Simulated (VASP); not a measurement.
# HC8 in VASP: single point with PBE+D3(BJ)

Aim: the single point of HC8 with PBE+D3(BJ).

All numbers are computed with VASP 6.6.1; they aren't measurements. Logs are shortened: lines on timing, memory, paths and dates and some standing lists are left out, and cuts for length are marked.

## (1) The cell of the first run

The cell holds a slab with vacuum, 9 atoms: a = 4.931 Å, b = 4.931 Å, c = 15.500 Å, α = 90.00°, β = 90.00°, γ = 120.00°.

## (2) Single point, PBE+D3(BJ), collinear spin

INCAR reads:

```
ALGO = Normal ; DIPOL = 0.5 0.5 0.266
EDIFF = 1E-6 ; ENCUT = 520
GGA = PE ; IDIPOL = 3
ISIF = 2 ; ISMEAR = 0
ISPIN = 2 ; IVDW = 12
LASPH = T ; LCHARG = T
LDIPOL = T ; LELF = T
LORBIT = 11 ; LREAL = F
LVACPOTAV = T ; LVHAR = T
LWAVE = F ; MAGMOM = 0 0 0 0 0 0 0 0 1
NBANDS = 30 ; NELM = 150
PREC = Accurate ; SIGMA = 0.1
```

KPOINTS reads:

```
k-points
0
Gamma
  6 6 1
```

POSCAR reads:

```
HC8
1.0
    4.9313048819      0.0000000000      0.0000000000
   -2.4656524409      4.2706353015      0.0000000000
    0.0000000000      0.0000000000     15.5000331942
C H
8 1
Direct
    0.3333333333      0.1666666667      0.2580650342
    0.3333333333      0.6666666667      0.2580650342
    0.8333333333      0.1666666667      0.2580650342
    0.8333333333      0.6666666666      0.2580650342
    0.1666666667      0.3333333334      0.2580650342
    0.1666666667      0.8333333333      0.2580650342
    0.6666666667      0.3333333334      0.2580650342
    0.6666666667      0.8333333333      0.2580650342
    0.5000000000      0.2500000000      0.3316830101
```

Potentials or basis: VASP PAW PBE potentials, release 64 (C, H).

Started as:

```sh
$ cat potpaw_PBE.64/C/POTCAR potpaw_PBE.64/H/POTCAR > POTCAR
$ mpirun -np 1 vasp_std > vasp.out
```

OUTCAR:

```text
EDIFF = 1E-6
   ENCUT = 520
   GGA = PE
   ISIF = 2
   ISMEAR = 0
   ISPIN = 2
   IVDW = 12
   LASPH = T
   LORBIT = 11
   LREAL = F
   NELM = 150
   PREC = Accurate
 IVDW          = 12

 ion  position               nearest neighbor table
   1  0.333  0.167  0.258-   9 1.34   5 1.42   6 1.42   7 1.42
   2  0.333  0.667  0.258-   6 1.42   5 1.42   8 1.42
   3  0.833  0.167  0.258-   7 1.42   8 1.42   5 1.42
   4  0.833  0.667  0.258-   7 1.42   8 1.42   6 1.42
   5  0.167  0.333  0.258-   2 1.42   1 1.42   3 1.42
   6  0.167  0.833  0.258-   2 1.42   1 1.42   4 1.42
   7  0.667  0.333  0.258-   9 1.34   4 1.42   3 1.42   1 1.42
   8  0.667  0.833  0.258-   4 1.42   3 1.42   2 1.42
   9  0.500  0.250  0.332-   1 1.34   7 1.34

  LATTYP: Found a hexagonal cell.
 ALAT       =     4.9313048819
 C/A-ratio  =     3.1431910144

  Lattice vectors:

 A1 = (   4.9313048819,   0.0000000000,   0.0000000000)
 A2 = (  -2.4656524409,   4.2706353015,   0.0000000000)
 A3 = (   0.0000000000,   0.0000000000,  15.5000331942)

Analysis of symmetry for initial positions (statically):
=====================================================================
 Subroutine PRICEL returns:
 Original cell was already a primitive cell.

 Routine SETGRP: Setting up the symmetry group for a
 hexagonal supercell.

 Subroutine GETGRP returns: Found  4 space group operations
 (whereof  2 operations were pure point group operations)
 out of a pool of 24 trial point group operations.

The static configuration has the point symmetry C_1h.
 The point group associated with its full space group is C_2v.

Analysis of symmetry for dynamics (positions and initial velocities):
=====================================================================
 Subroutine PRICEL returns:
 Original cell was already a primitive cell.

 Routine SETGRP: Setting up the symmetry group for a
 hexagonal supercell.

 Subroutine GETGRP returns: Found  4 space group operations
 (whereof  2 operations were pure point group operations)
 out of a pool of 24 trial point group operations.

The dynamic configuration has the point symmetry C_1h.
 The point group associated with its full space group is C_2v.

Analysis of structural, dynamic, and magnetic symmetry:
=====================================================================
 Subroutine PRICEL returns:
 Original cell was already a primitive cell.

 Routine SETGRP: Setting up the symmetry group for a
 hexagonal supercell.

 Subroutine GETGRP returns: Found  4 space group operations
 (whereof  2 operations were pure point group operations)
 out of a pool of 24 trial point group operations.

The overall configuration has the point symmetry C_1h.
 The point group associated with its full space group is C_2v.

 Subroutine INISYM returns: Found  4 space group operations
 (whereof  2 operations are pure point group operations),
 and found     1 'primitive' translations

----------------------------------------------------------------------------------------

                                     Primitive cell

  volume of cell :     326.4277

  direct lattice vectors                    reciprocal lattice vectors
     4.931304882  0.000000000  0.000000000     0.202786083  0.117078599  0.000000000
    -2.465652441  4.270635301  0.000000000     0.000000000  0.234157199  0.000000000
     0.000000000  0.000000000 15.500033194     0.000000000  0.000000000  0.064515991

  length of vectors
     4.931304882  4.931304882 15.500033194     0.234157199  0.234157199  0.064515991

  position of ions in fractional coordinates (direct lattice)
     0.333333333  0.166666667  0.258065034
     0.333333333  0.666666667  0.258065034
     0.833333333  0.166666667  0.258065034
     0.833333333  0.666666667  0.258065034
     0.166666667  0.333333333  0.258065034
     0.166666667  0.833333333  0.258065034
     0.666666667  0.333333333  0.258065034
     0.666666667  0.833333333  0.258065034
     0.500000000  0.250000000  0.331683010

  ion indices of the primitive-cell ions
   primitive index   ion index
                 1           1
                 2           2
                 3           3
                 4           4
                 5           5
                 6           6
                 7           7
                 8           8
                 9           9

----------------------------------------------------------------------------------------

 KPOINTS: k-points

Automatic generation of k-mesh.
 Grid dimensions read from file:
 generate k-points for:    6    6    1

 Generating k-lattice:

  Cartesian coordinates                     Fractional coordinates (reciprocal lattice)
     0.033797680  0.019513100  0.000000000     0.166666667  0.000000000  0.000000000
     0.000000000  0.039026200  0.000000000     0.000000000  0.166666667  0.000000000
     0.000000000  0.000000000  0.064515991     0.000000000  0.000000000  1.000000000

  Length of vectors
     0.039026200  0.039026200  0.064515991

  Shift w.r.t. Gamma in fractional coordinates (k-lattice)
     0.000000000  0.000000000  0.000000000

 Subroutine IBZKPT returns following result:
 ===========================================

 Found     13 irreducible k-points:

 Following reciprocal coordinates:
            Coordinates               Weight
  0.000000  0.000000  0.000000      1.000000
  0.166667 -0.000000  0.000000      2.000000
  0.000000  0.166667  0.000000      4.000000
  0.333333 -0.000000  0.000000      2.000000
  0.000000  0.333333  0.000000      4.000000
  0.500000 -0.000000  0.000000      1.000000
  0.000000  0.500000  0.000000      2.000000
  0.166667  0.166667  0.000000      4.000000
 -0.166667  0.333333  0.000000      2.000000
  0.333333  0.166667  0.000000      4.000000
 -0.166667  0.500000  0.000000      4.000000
  0.500000  0.333333  0.000000      4.000000
  0.333333  0.333333  0.000000      2.000000
   k-points           NKPTS =     13   k-points in BZ     NKDIM =     13   number of bands    NBANDS=     30
   number of dos      NEDOS =    301   number of ions     NIONS =      9
   total plane-waves  NPLWV = 192000
   dimension x,y,z NGX =    40 NGY =   40 NGZ =  120
   dimension x,y,z NGXF=    80 NGYF=   80 NGZF=  240
   ions per type =               8   1
   NGX,Y,Z   is equivalent  to a cutoff of  13.48, 13.48, 12.87 a.u.
   NGXF,Y,Z  is equivalent  to a cutoff of  26.97, 26.97, 25.74 a.u.
 SYSTEM =  unknown system
   PREC   = accura    normal or accurate (medium, high low for compatibility)
   ISTART =      0    job   : 0-new  1-cont  2-samecut
   ICHARG =      2    charge: 1-file 2-atom 10-const
   ISPIN  =      2    spin polarized calculation?
   LNONCOLLINEAR =      F non collinear calculations
   LSORBIT =      F    spin-orbit coupling
   LASPH  =      T    aspherical Exc in radial PAW
   ENCUT  =  520.0 eV  38.22 Ry    6.18 a.u.   9.17  9.17 28.82*2*pi/ulx,y,z
   NELM   =    150;   NELMIN=  2; NELMDL= -5     # of ELM steps
   EDIFF  = 0.1E-05   stopping-criterion for ELM
   LREAL  =      F    real-space projection
   EDIFFG = 0.1E-04   stopping-criterion for IOM
   NSW    =      0    number of steps for IOM
   IBRION =     -1    ionic relax: 0-MD 1-quasi-New 2-CG
   NFREE  =      0    steps in history (QN), initial steepest desc. (CG)
   ISIF   =      2    stress and relaxation
   ISYM   =      2    0-nonsym 1-usesym 2-fastsym
   POTIM  = 0.5000    time-step for ionic-motion
   TEBEG  =    0.0;   TEEND  =   0.0 temperature during run
   PSTRESS=    0.0 pullay stress
   NELECT =      33.0000    total number of electrons
   NUPDOWN=      -1.0000    fix difference up-down
   EMIN   =  10.00;   EMAX   =-10.00  energy-range for DOS
   EFERMI =   0.00;   METHOD = LEGACY
   ISMEAR =     0;   SIGMA  =   0.10  broadening in eV -4-tet -1-fermi 0-gaus
   EFERMI_NEDOS =   21; number of points for ismear=-14 and -15
   IALGO  =     38    algorithm
   IMIX   =      4    mixing-type and parameters
     AMIX     =   0.40;   BMIX     =  1.00
     AMIX_MAG =   1.60;   BMIX_MAG =  1.00
  volume/ion in A,a.u.               =      36.27       244.76
  Fermi-wavevector in a.u.,A,eV,Ry     =   0.762636  1.441173  7.913329  0.581613
  Thomas-Fermi vector in A             =   1.862141
   LORBIT       =     11    0 simple, 1 ext, 2 COOP (PROOUT), +10 PAW based schemes
   GGA     = PE    functional components
   LHFCALC =     F    Hartree Fock is set to
   AEXX    =    0.0000 exact exchange contribution
   IVDW    =    12    specifies the selected vdW correction
   LEPSILON=     F    determine dielectric tensor
   LRPA    =     F    only Hartree local field effects (RPA)
 spin polarized calculation
 Gauss-broadening in eV      SIGMA  =   0.10
  energy-cutoff  :      520.00
  volume of cell :      326.43
 maximum number of plane-waves:      8828
 NGX is ok and might be reduce to    40

 number of electron      32.9999996 magnetization       0.0000020

 number of electron      32.9999996 magnetization      -0.0000197

 dipolmoment           0.000000      0.000000     -0.079667 electrons x Angstroem

 Free energy of the ion-electron system (eV)
  ---------------------------------------------------
  ext. energy  EPLUGINS =         0.00000000
  ---------------------------------------------------
  free energy    TOTEN  =       -74.63641053 eV

  energy without entropy =      -74.63030953  energy(sigma->0) =      -74.63336003

 E-fermi :  -1.0775     XC(G=0):  -2.9399

 val. band max:       -1.3128708916   @ k =   0.5000   0.3333   0.0000
 cond. band min:      -1.0196719057   @ k =   0.3333   0.1667   0.0000
 fundamental gap:      0.2931989859
 Fermi energy:        -1.0775466951

 spin component 1

 k-point     1 :       0.0000    0.0000    0.0000
  band No.  band energies     occupation
      1     -21.9872      1.00000
      2     -17.4294      1.00000
      3     -16.4986      1.00000
      4     -16.2270      1.00000
      5     -15.4817      1.00000
      6     -15.4380      1.00000
[... 20 lines left out ...]
     27       5.0873      0.00000
[... 349 lines left out ...]
      5     -14.7592      1.00000
      6     -12.8675      1.00000
[... 20 lines left out ...]
     27       4.7033      0.00000
     28       4.9638      0.00000
 Fermi energy:        -1.0775466951

 spin component 2

 k-point     1 :       0.0000    0.0000    0.0000
  band No.  band energies     occupation
      1     -21.9872      1.00000
      2     -17.4294      1.00000
      3     -16.4986      1.00000
      4     -16.2270      1.00000
      5     -15.4817      1.00000
      6     -15.4380      1.00000
[... 20 lines left out ...]
     27       5.0873      0.00000
[... 349 lines left out ...]
      5     -14.7592      1.00000
      6     -12.8675      1.00000
[... 20 lines left out ...]
     27       4.7306      0.00000
     28       5.0022      0.00000
 [bands above 28 left out]

------------------------ aborting loop because EDIFF is reached ----------------------------------------

 Edisp (eV)   -0.73322

 E8    (eV) :    -0.2249

  FORCE on cell =-STRESS in cart. coord.  units (eV):
  Direction    XX          YY          ZZ          XY          YZ          ZX
  --------------------------------------------------------------------------------------
  -------------------------------------------------------------------------------------
  Total       4.46605     4.18185    -0.05373     0.24613     0.00000    -0.00000
  in kB      21.92036    20.52542    -0.26372     1.20805     0.00000    -0.00000
  external pressure =       14.06 kB  Pullay stress =        0.00 kB

 VOLUME and BASIS-vectors are now :
 -----------------------------------------------------------------------------
  energy-cutoff  :      520.00
  volume of cell :      326.43
      direct lattice vectors                 reciprocal lattice vectors
     4.931304882  0.000000000  0.000000000     0.202786083  0.117078599  0.000000000
    -2.465652441  4.270635301  0.000000000     0.000000000  0.234157199  0.000000000
     0.000000000  0.000000000 15.500033194     0.000000000  0.000000000  0.064515991

 POSITION                                       TOTAL-FORCE (eV/Angst)
 -----------------------------------------------------------------------------------
      1.23283      0.71177      4.00002        -1.069043     -0.617212      0.642936
     -0.00000      2.84709      4.00002         0.458486      0.264707      0.001945
      3.69848      0.71177      4.00002         1.484411     -0.132252     -0.323932
      2.46565      2.84709      4.00002         0.627672      1.351663     -0.323932
      0.00000      1.42355      4.00002        -1.484411      0.132252     -0.323932
     -1.23283      3.55886      4.00002        -0.627672     -1.351663     -0.323932
      2.46565      1.42355      4.00002         1.069043      0.617212      0.642936
      1.23283      3.55886      4.00002        -0.458486     -0.264707      0.001945
      1.84924      1.06766      5.14110        -0.000000      0.000000      0.005965
 -----------------------------------------------------------------------------------
    total drift:                                0.000000     -0.000000     -0.000246

  FREE ENERGIE OF THE ION-ELECTRON SYSTEM (eV)
  ---------------------------------------------------
  free  energy   TOTEN  =       -75.3696278682 eV

  energy  without entropy=      -75.3635268710  energy(sigma->0) =      -75.36657737

 vacuum level on the upper side and lower side of the slab         1.624         2.308

 total charge

# of ion       s       p       d       tot
------------------------------------------
    1        0.866   1.804   0.000   2.671
    2        0.860   1.791   0.000   2.651
    3        0.857   1.803   0.000   2.660
    4        0.857   1.803   0.000   2.660
    5        0.857   1.803   0.000   2.660
    6        0.857   1.803   0.000   2.660
    7        0.866   1.804   0.000   2.671
    8        0.860   1.791   0.000   2.651
    9        0.513   0.038   0.000   0.552
--------------------------------------------------
tot          7.393  14.441   0.000  21.833

 magnetization (x)

# of ion       s       p       d       tot
------------------------------------------
    1        0.000  -0.000   0.000  -0.000
    2       -0.000  -0.000   0.000  -0.000
    3        0.000  -0.000   0.000  -0.000
    4        0.000  -0.000   0.000  -0.000
    5        0.000  -0.000   0.000  -0.000
    6        0.000  -0.000   0.000  -0.000
    7        0.000  -0.000   0.000  -0.000
    8       -0.000  -0.000   0.000  -0.000
    9        0.000  -0.000   0.000   0.000
--------------------------------------------------
tot          0.000  -0.000   0.000  -0.000
```

Wall time 5.6 min (1 thread of Intel Xeon 8481C, shared host); peak memory 0.69 GiB.

Results:

- Free energy: -75.3696 eV
- Largest force: 1.525 eV/Å
- Net moment: 0.00 μB per cell
- Valence electrons inside the program's atomic spheres: C 2.67, 2.65, 2.66 (each value once); H 0.55
- Dispersion energy per atom: -0.081 eV

Forces on the atoms (eV/Å):
```
C   -1.069 -0.617  0.643
C    0.458  0.265  0.002
C    1.484 -0.132 -0.324
C    0.628  1.352 -0.324
C   -1.484  0.132 -0.324
C   -0.628 -1.352 -0.324
C    1.069  0.617  0.643
C   -0.458 -0.265  0.002
H    0.000  0.000  0.006
```
